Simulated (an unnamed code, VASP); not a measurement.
## NbP: VASP beside the unnamed code

```
CELL_PARAMETERS angstrom
-1.67311 1.67311 5.71741
1.67311 -1.67311 5.71741
1.67311 1.67311 -5.71741
ATOMIC_POSITIONS crystal
Nb 0.50001 0.50001 0.00000
Nb 0.25001 0.75001 0.50000
P 0.08962 0.08962 0.00000
P 0.83262 0.33262 0.50000
```

Alike in both runs: task single point; functional PBE; k mesh 14 × 14 × 14; occupations gaussian, width 0.05 eV; no spin polarisation.

```csv
,VASP,unnamed code
version,VASP 6.6.1,unnamed code
potentials or method,"VASP PAW PBE potentials, release 64 (Nb_sv, P)","scalar-relativistic, plane waves, PAW"
plane-wave cutoff (eV),520,420
valence electrons in the cell,36,36
```

|  | VASP | unnamed code | unnamed code less VASP |
| --- | --- | --- | --- |
| gap on the k mesh at the Fermi level (eV) | none | none | - |
| pressure (GPa) | -0.1 | 0.3 | +0.39 |
| traceless stress, the component that is largest in VASP (GPa) | -1.32 | -1.32 | 0.000 |
| rms of the force components (eV/Å) | 0.397 | 0.398 | +0.0018 |

Atom by atom the forces differ by 0.002 eV/Å (rms over components). A gap of «none» marks a metal or a gap that the smearing closes. The functional is the same, so the differences come from potentials, cutoffs and numerics.

How long it took:

- unnamed code: 24 s of wall time on 4 threads of an Arm Neoverse V1, started by `dft run input.yaml --threads 4 --pin off --max-ram 7168MiB --backend cpu --events-out ev --progress --plain --runs-dir out`.

Each time is that of a single run on a shared host, so it is rough. A time includes anything else that the run computed. The unnamed code was a development build. These times show the scale of the cost.
